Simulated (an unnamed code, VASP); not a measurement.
# Two plane-wave programs on SnSe2

INCAR

```
SYSTEM = SnSe2
PREC = Accurate ; ENCUT = 600
EDIFF = 1E-6 ; ISMEAR = -1
SIGMA = 0.05 ; LREAL = .False.
LASPH = .True. ; NELM = 60
ALGO = Normal ; ISIF = 3
LWAVE = .False. ; LCHARG = .False.
GGA = RP ; IBRION = 2
NSW = 60 ; EDIFFG = -0.01
```

KPOINTS

```
Automatic mesh
0
Gamma
  8 8 5
  0 0 0
```

The input POSCAR:

```
SnSe2
1.0
    3.8110000000      0.0000000000      0.0000000000
   -1.9055000000      3.3004228138      0.0000000000
    0.0000000000      0.0000000000      6.1360000000
Sn Se
1 2
Direct
    0.0000000000      0.0000000000      0.0000000000
    0.6666666667      0.3333333333      0.7510000000
    0.3333333333      0.6666666667      0.2490000000
```

File input.yaml:

```yaml
crystal:
  lattice:
    - [3.811, 0.0, 0.0]
    - [-1.9055, 3.3004228138, 0.0]
    - [0.0, 0.0, 6.136]
  atoms:
    - { symbol: Sn, position: [0.0, 0.0, 0.0] }
    - { symbol: Se, position: [0.6666666667, 0.3333333333, 0.751] }
    - { symbol: Se, position: [0.3333333333, 0.6666666667, 0.249] }
hamiltonian:
  xc: rpbe
  pseudopotentials: { kind: paw }
kpoints:
  mp_grid: { grid: [8, 8, 5] }
scf:
  occupations: { method: fermi_dirac, width: 0.05 }
output:
  forces: true
  stress: true
relax:
  f_tol: 0.01
  max_steps: 40
  cell: { stress_tol: 0.05 }
```

Alike in both runs: task relaxation of cell and atoms; functional RPBE; k mesh 8 × 8 × 5; occupations fermi-dirac, width 0.05 eV; no spin polarisation.

|  | VASP | unnamed code |
| --- | --- | --- |
| version | VASP 6.6.1 | unnamed code |
| potentials or method | VASP PAW PBE potentials, release 64 (Sn_d, Se) | unnamed-code PAW |
| plane-wave cutoff (eV) | 600 | 420 |
| valence electrons in the cell | 26 | 46 |

The unnamed code gave:

- relaxed volume (Å³/atom): 35.91
- relaxed cell length with the largest relative difference (Å): 8.117

Q: What did VASP give for the same quantities?

A: Relaxed volume (Å³/atom): 35.70; relaxed cell length with the largest relative difference (Å): 8.069.

VASP's potentials were made for PBE, not for RPBE. VASP's potentials hold 26 valence electrons a cell and the unnamed code's 46, so a difference there can come from the potentials and not from the codes.

Noted on VASP's run: the volume moved by over 15 %. Noted on the unnamed code's run: the volume moved by over 15 %; odd divisions of the mesh miss points on the zone boundary, where band edges often lie, so the gap on the mesh can be too wide; the plane-wave basis is chosen anew once the cell has moved, so the energies of steps on either side of that aren't comparable.

Cost of the runs:

|  | VASP | unnamed code |
| --- | --- | --- |
| wall time | not given | 76 s |
| run on | 1 core | 2 threads |
| processor | AMD EPYC 7R13 (Zen 3) | Intel Xeon at 2.5 GHz (Skylake/Cascade Lake) |
| launch command | `mpirun -np 1 vasp_std > vasp.out` | `dft run input.yaml --threads 2 --pin off --max-ram 5632MiB --backend cpu --events-out ev --progress --plain --runs-dir out` |

Each time is that of a single run on a host shared with other jobs, which can slow it. The unnamed code's time covers its whole relaxation, of 15 steps. The unnamed code was a development build.
